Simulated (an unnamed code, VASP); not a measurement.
## KBr: VASP beside the unnamed code

The input POSCAR:

```
KBr
1.0
    0.0000000000      3.2932093678      3.2932093678
    3.2932093678      0.0000000000      3.2932093678
    3.2932093678      3.2932093678      0.0000000000
K Br
1 1
Direct
    0.0000000000      0.0000000000      0.0000000000
    0.5000000000      0.5000000000      0.5000000000
```

Contents of INCAR.step1:

```
ALGO     = Normal         # electronic algorithm
EDIFF    = 1E-5           # SCF threshold, eV
ENCUT    = 520            # plane-wave cutoff, eV
GGA      = PE             # functional
ISIF     = 2              # what is computed and relaxed
ISMEAR   = -1             # smearing method
LASPH    = True           # aspherical terms in the spheres
LREAL    = False          # projectors in reciprocal space
LWAVE    = True           # write WAVECAR
NBANDS   = 15             # bands
NELM     = 100            # most SCF steps
PREC     = Accurate       # precision mode
SIGMA    = 0.05           # smearing width, eV
```

INCAR.step2

```
ALGO     = Normal         # electronic algorithm
EDIFF    = 1E-7           # SCF threshold, eV
ENCUT    = 520            # plane-wave cutoff, eV
GGA      = PE             # functional
HFSCREEN = 0.2079         # screening, 1/A
ISIF     = 2              # what is computed and relaxed
ISMEAR   = -1             # smearing method
ISTART   = 1            
LASPH    = True           # aspherical terms in the spheres
LCHARG   = True           # write CHGCAR
LELF     = True           # ELF
LHFCALC  = True           # exact exchange
LREAL    = False          # projectors in reciprocal space
LVHAR    = True         
LWAVE    = False          # write WAVECAR
NBANDS   = 15             # bands
NELM     = 100            # most SCF steps
PREC     = Accurate       # precision mode
PRECFOCK = Normal       
SIGMA    = 0.05           # smearing width, eV
```

File KPOINTS:

```
k-points
0
Gamma
  4 4 4
```

Input for the unnamed code:

```yaml
crystal:
  lattice:
    - [0.0, 3.293209367847, 3.293209367847]
    - [3.293209367847, 0.0, 3.293209367847]
    - [3.293209367847, 3.293209367847, 0.0]
  atoms:
    - { symbol: K, position: [0.0, 0.0, 0.0] }
    - { symbol: Br, position: [0.5, 0.5, 0.5] }
kpoints:
  mp_grid: { grid: [4, 4, 4] }
hamiltonian:
  xc: hse06
  pseudopotentials:
    kind: all_electron
    relativity: scalar
    datasets: crystal
    dataset_attempts: all
    nuclear_model: point
scf:
  occupations: { method: fermi_dirac, width: 0.05 }
  convergence: { dr2_threshold: "1e-9 eV" }
  max_iter: 400
  exx: { singularity: regularized }
  lower_state_search: "off"
output:
  forces: true
  stress: true
```

Alike in both runs: task single point; functional HSE06; k mesh 4 × 4 × 4; occupations fermi-dirac, width 0.05 eV; no spin polarisation.

```csv
,VASP,unnamed code
version,VASP 6.6.1,unnamed-code development build
potentials or method,"VASP PAW PBE potentials, release 64 (K_sv, Br), cutoff 520 eV","plane waves, all-electron PAW datasets generated for the crystal"
```

|  | VASP | unnamed code | unnamed code less VASP |
| --- | --- | --- | --- |
| gap on the k mesh at the Fermi level (eV) | 5.62 | 5.62 | +0.005 |

The unnamed code ran all-electron here, and VASP with PAW potentials.

Launch command: `mpirun -np 1 vasp_std > vasp.out`.
